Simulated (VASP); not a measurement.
A run of VASP 6.6.1 is set up as follows.

Contents of INCAR:

```
PREC = Accurate ; ENCUT = 520
EDIFF = 1E-6 ; ISMEAR = 0
SIGMA = 0.04 ; LREAL = F
LASPH = T ; NELM = 120
ALGO = Normal ; ISIF = 2
LWAVE = F ; LCHARG = F
LDIPOL = T ; IDIPOL = 3
DIPOL = 0.5 0.5 0.648 ; GGA = PS
IVDW = 13 ; NBANDS = 16
GGA_COMPAT = F ; NELMDL = -8
```

Contents of KPOINTS:

```
Automatic mesh
0
Gamma
  12 12 1
```

The input POSCAR:

```
GaN
1.0
    3.1776284406      0.0000000000      0.0000000000
   -1.5888142203      2.7519069533      0.0000000000
    0.0000000000      0.0000000000     21.4000000000
Ga N
1 1
Direct
    0.3333333333      0.6666666667      0.6472620741
    0.0000000000      0.0000000000      0.6482966525
```

Potentials or basis: VASP PAW PBE potentials, release 64 (Ga_d, N).

The run is started by

```bash
$ cat potpaw_PBE.64/Ga_d/POTCAR potpaw_PBE.64/N/POTCAR > POTCAR
$ mpirun -np 1 vasp_std > vasp.out
```

Problem. What does it give for the band gap on the k mesh?

Solution. 2.36 eV (least direct gap 2.60 eV).

Problem. Estimate the dispersion energy per atom.

Solution. -0.076 eV.

Forces on the atoms (eV/Å):
```
Ga   0.000  0.000  0.085
N    0.000  0.000 -0.085
```

Caveat: the PAW data sets were made with another functional, which shifts forces and pressure a little.

Timing: the PBEsol+D4 single point behind this (2 atoms in its input) needed 1.8 min on one MPI rank of Intel Xeon 8259CL. The host was shared, so the time is rough.
